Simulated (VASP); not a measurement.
Input of a VASP 6.6.1 run:

INCAR

```
PREC = Accurate
ENCUT = 600
EDIFF = 1E-6
ISMEAR = 0
SIGMA = 0.1
LREAL = F
LASPH = T
NELM = 120
ALGO = Normal
ISIF = 2
LWAVE = F
LCHARG = F
GGA = CA
NBANDS = 15
GGA_COMPAT = F
```

The input KPOINTS:

```
regular mesh
0
Gamma
  11 11 10
```

File POSCAR:

```
TaN
1.0
    2.9380000000      0.0000000000      0.0000000000
   -1.4690000000      2.5443826363      0.0000000000
    0.0000000000      0.0000000000      2.8830000000
Ta N
1 1
Direct
    0.3333330000      0.6666670000      0.5000000000
    0.0000000000      0.0000000000      0.0000000000
```

Potentials or basis: VASP PAW LDA potentials, release 64 (Ta_pv, N).

Run with:

```console
$ cat potpaw_LDA.64/Ta_pv/POTCAR potpaw_LDA.64/N/POTCAR > POTCAR
$ mpirun -np 1 vasp_std > vasp.out
```

**Question.** What does it give for the band gap on the k mesh?

**Answer.** Zero (bands 8 and 9 overlap by 0.49 eV).

**Question.** Estimate the pressure.

**Answer.** -9.9 GPa.

Stress tensor (GPa, compression positive):
```
 -9.35   0.00   0.00
  0.00  -9.35   0.00
  0.00   0.00 -10.87
```

Caveat: the cell stands under tension; spin-orbit coupling is left out, which moves the levels of the heavy elements.

Timing: the LDA single point behind this (2 atoms in its input) needed 28 s (wall time) on one MPI rank of Intel Xeon 8481C. The host was shared with other jobs.
